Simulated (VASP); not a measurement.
# NdHf (P-6m2) in VASP: further runs

Aim: see how the results for NdHf move with the level of theory and the settings. Levels: BLYP, r2SCAN. Tasks: single point.

All numbers are computed with VASP 6.6.1; they aren't measurements. Logs are shortened: lines on timing, memory, paths and dates and some standing lists are left out, and cuts for length are marked.

## 1. The cell of the first run

Symmetry: P-6m2, No. 187, hexagonal system. Conventional cell: a = 3.383 Å, b = 3.383 Å, c = 5.592 Å, α = 90.00°, β = 90.00°, γ = 120.00°. Within 4.4 Å of Hf (site symmetry -6m2) lie 6 Hf at 3.38 Å and 6 Nd at 3.41 Å. Within 4.4 Å of Nd (site symmetry -6m2) lie 6 Nd at 3.38 Å and 6 Hf at 3.41 Å.

## 2. Single point, BLYP, collinear spin, ferromagnetic start

The input, INCAR:

```
SYSTEM = NdHf
PREC = Accurate
ENCUT = 600
EDIFF = 1E-6
ISMEAR = -1
SIGMA = 0.05
LREAL = .FALSE.
LASPH = .TRUE.
NELM = 200
ALGO = Normal
ISIF = 2
LWAVE = .FALSE.
LCHARG = .FALSE.
ISPIN = 2
MAGMOM = 0 3
LORBIT = 11
LMAXMIX = 6
GGA = B5
ALDAX = 1.0
AGGAX = 1.0
AGGAC = 1.0
ALDAC = 0.0
NBANDS = 23
GGA_COMPAT = .FALSE.
```

The input, KPOINTS:

```
regular mesh
0
G
  5 5 3
  0 0 0
```

The input, POSCAR:

```
NdHf
1.0
    3.3826779300      0.0000000000      0.0000000000
   -1.6913389650      2.9294850202      0.0000000000
    0.0000000000      0.0000000000      5.5923230000
Hf Nd
1 1
Direct
    0.0000000000      0.0000000000      0.5000000000
    0.6666666667      0.3333333333      0.0000000000
```

Potentials or basis: VASP PAW PBE potentials, release 64 (Hf_pv, Nd).

The run is started by

```sh
$ cat potpaw_PBE.64/Hf_pv/POTCAR potpaw_PBE.64/Nd/POTCAR > POTCAR
$ mpirun -np 1 vasp_std > vasp.out
```

OUTCAR:

```text
SYSTEM = NdHf
   PREC = Accurate
   ENCUT = 600
   EDIFF = 1E-6
   ISMEAR = -1
   LREAL = .FALSE.
   LASPH = .TRUE.
   NELM = 200
   ISIF = 2
   ISPIN = 2
   LORBIT = 11
   GGA = B5

 ion  position               nearest neighbor table
   1  0.000  0.000  0.500-   2 3.41   2 3.41   2 3.41   2 3.41   2 3.41   2 3.41
   2  0.667  0.333  0.000-   1 3.41   1 3.41   1 3.41   1 3.41   1 3.41   1 3.41

  LATTYP: Found a hexagonal cell.
 ALAT       =     3.3826779300
 C/A-ratio  =     1.6532236044

  Lattice vectors:

 A1 = (   3.3826779300,   0.0000000000,   0.0000000000)
 A2 = (  -1.6913389650,   2.9294850202,   0.0000000000)
 A3 = (   0.0000000000,   0.0000000000,   5.5923230000)

Analysis of symmetry for initial positions (statically):
=====================================================================
 Subroutine PRICEL returns:
 Original cell was already a primitive cell.

 Routine SETGRP: Setting up the symmetry group for a
 hexagonal supercell.

 Subroutine GETGRP returns: Found 12 space group operations
 (whereof 12 operations were pure point group operations)
 out of a pool of 24 trial point group operations.

The static configuration has the point symmetry D_3h.

Analysis of symmetry for dynamics (positions and initial velocities):
=====================================================================
 Subroutine PRICEL returns:
 Original cell was already a primitive cell.

 Routine SETGRP: Setting up the symmetry group for a
 hexagonal supercell.

 Subroutine GETGRP returns: Found 12 space group operations
 (whereof 12 operations were pure point group operations)
 out of a pool of 24 trial point group operations.

The dynamic configuration has the point symmetry D_3h.

Analysis of structural, dynamic, and magnetic symmetry:
=====================================================================
 Subroutine PRICEL returns:
 Original cell was already a primitive cell.

 Routine SETGRP: Setting up the symmetry group for a
 hexagonal supercell.

 Subroutine GETGRP returns: Found 12 space group operations
 (whereof 12 operations were pure point group operations)
 out of a pool of 24 trial point group operations.
[... 101 lines left out ...]
   ISMEAR =    -1;   SIGMA  =   0.05  broadening in eV -4-tet -1-fermi 0-gaus
   EFERMI_NEDOS =   21; number of points for ismear=-14 and -15
   IALGO  =     38    algorithm
   IMIX   =      4    mixing-type and parameters
     AMIX     =   0.40;   BMIX     =  1.00
     AMIX_MAG =   1.60;   BMIX_MAG =  1.00
  volume/ion in A,a.u.               =      27.71       186.99
  Fermi-wavevector in a.u.,A,eV,Ry     =   1.238598  2.340612 20.873052  1.534126
  Thomas-Fermi vector in A             =   2.373117
   LORBIT       =     11    0 simple, 1 ext, 2 COOP (PROOUT), +10 PAW based schemes
   GGA     = B5    functional components
   LHFCALC =     F    Hartree Fock is set to
   AEXX    =    0.0000 exact exchange contribution
   IVDW    =     0    specifies the selected vdW correction
   LEPSILON=     F    determine dielectric tensor
   LRPA    =     F    only Hartree local field effects (RPA)
 spin polarized calculation
  energy-cutoff  :      600.00
  volume of cell :       55.42
 maximum number of plane-waves:      1870
 NGX is ok and might be reduce to    28

 number of electron      24.0000002 magnetization       3.5247967

 Free energy of the ion-electron system (eV)
  ---------------------------------------------------
  ext. energy  EPLUGINS =         0.00000000
  ---------------------------------------------------
  free energy    TOTEN  =       -13.78633046 eV

  energy without entropy =      -13.74684807  energy(sigma->0) =      -13.76658926

 E-fermi :   5.2188     XC(G=0): -10.0431

 val. band max:        5.1872779926   @ k =   0.2000   0.2000   0.3333
 cond. band min:       5.2192902394   @ k =   0.4000   0.2000   0.0000
 fundamental gap:      0.0320122468
 Fermi energy:         5.2187810746

 spin component 1

 k-point     1 :       0.0000    0.0000    0.0000
  band No.  band energies     occupation
      1     -31.8029      1.00000
      2     -25.4407      1.00000
      3     -25.1953      1.00000
      4     -25.1953      1.00000
      5     -13.1110      1.00000
      6     -12.3187      1.00000
[... 249 lines left out ...]
     22       8.9450      0.00000
     23      10.1955      0.00000
 Fermi energy:         5.2187810746

 spin component 2

 k-point     1 :       0.0000    0.0000    0.0000
  band No.  band energies     occupation
      1     -30.3621      1.00000
      2     -25.4760      1.00000
      3     -25.2256      1.00000
      4     -25.2256      1.00000
      5     -12.0480      1.00000
      6     -11.1660      1.00000
[... 249 lines left out ...]
     22       9.4407      0.00000
     23      10.3161      0.00000

------------------------ aborting loop because EDIFF is reached ----------------------------------------

  FORCE on cell =-STRESS in cart. coord.  units (eV):
  Direction    XX          YY          ZZ          XY          YZ          ZX
  --------------------------------------------------------------------------------------
  -------------------------------------------------------------------------------------
  Total        0.0113344      0.0113344     -0.2441351      0.0000000      0.0000000      0.0000000
  in kB        0.3276902      0.3276902     -7.0582439      0.0000000      0.0000000      0.0000000
  external PRESSURE =      -2.1342879 kB  Pullay stress =       0.0000000 kB

 VOLUME and BASIS-vectors are now :
 -----------------------------------------------------------------------------
  energy-cutoff  :      600.00
  volume of cell :       55.42
      direct lattice vectors                 reciprocal lattice vectors
     3.382677930  0.000000000  0.000000000     0.295623769  0.170678463  0.000000000
    -1.691338965  2.929485020  0.000000000     0.000000000  0.341356926  0.000000000
     0.000000000  0.000000000  5.592323000     0.000000000  0.000000000  0.178816567

 POSITION                                       TOTAL-FORCE (eV/Angst)
 -----------------------------------------------------------------------------------
      0.00000      0.00000      2.79616         0.000000     -0.000000      0.000000
      1.69134      0.97650      0.00000        -0.000000      0.000000      0.000000
 -----------------------------------------------------------------------------------
    total drift:                               -0.000000      0.000000      0.000000

  FREE ENERGIE OF THE ION-ELECTRON SYSTEM (eV)
  ---------------------------------------------------
  free  energy   TOTEN  =       -13.7863304633 eV

  energy  without entropy=      -13.7468480665  energy(sigma->0) =      -13.76658926

 total charge

# of ion       s       p       d       f       tot
--------------------------------------------------
    1        0.389   6.246   1.505   0.000   8.139
    2        2.030   5.343   0.668   3.245  11.286
--------------------------------------------------
tot          2.419  11.588   2.173   3.245  19.426

 magnetization (x)

# of ion       s       p       d       f       tot
--------------------------------------------------
    1       -0.005   0.006  -0.059   0.000  -0.057
    2       -0.004  -0.101   0.133   3.131   3.159
--------------------------------------------------
tot         -0.009  -0.094   0.074   3.131   3.102
```

Run time: 2 min. Hardware: 1 thread of Intel Xeon 8259CL, shared host; peak memory 0.24 GiB.

Results:

```yaml
Free_energy: -13.7863 eV
Pressure: -0.2 GPa
Net_moment: 3.52 μB per cell
Site_moments: Hf -0.06; Nd +3.16 μB
Valence_electrons_inside_the_program's_atomic_spheres: Hf 8.14; Nd 11.29
```

Caveat: the k points lie up to 0.43 Å⁻¹ apart; the magnetic or orbital state may not be the lowest; the PAW data sets were made with another functional, which shifts forces and pressure a little; spin-orbit coupling is left out, which moves the levels of the heavy elements; semilocal functionals describe open f shells poorly, which spoils levels, moments and volumes.

(Part 1 of 2 ends here.)
